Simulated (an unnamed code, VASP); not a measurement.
One calculation of SiRu, two programs

```xyz
2
Lattice="2.9095 0.0000 0.0000 0.0000 2.9095 0.0000 0.0000 0.0000 2.9095" Properties=species:S:1:pos:R:3 pbc="T T T"
Si    1.4548    1.4548    1.4548
Ru    0.0000    0.0000    0.0000
```

Alike in both runs: task single point; functional PBEsol; k mesh 14 × 14 × 14; occupations gaussian, width 0.1 eV; no spin polarisation.

|  | VASP | unnamed code |
| --- | --- | --- |
| version | VASP 6.6.1 | unnamed code |
| potentials or method | VASP PAW PBE potentials, release 64 (Si, Ru_pv), cutoff 500 eV | scalar-relativistic, all-electron LAPW |

```tsv
	VASP	unnamed code	unnamed code less VASP
gap on the k mesh at the Fermi level (eV)	none	none	-
pressure (GPa)	0.2	0.0	-0.20
```

VASP's potentials were made for PBE, not for PBEsol. A gap of «none» marks a metal or a gap that the smearing closes. The unnamed code ran all-electron here, and VASP with PAW potentials.

How long it took:

- unnamed code: 11 s of wall time on 2 threads of an Intel Xeon Platinum 8488C (Sapphire Rapids), started by `dft run input.yaml --threads 2 --pin off --max-ram 5120MiB --backend cpu --events-out ev --progress --plain --runs-dir out`.

Each time is that of a single run on a host shared with other jobs, which can slow it. A run may also have computed things that aren't shown. The unnamed code was a development build. These times show the scale of the cost.
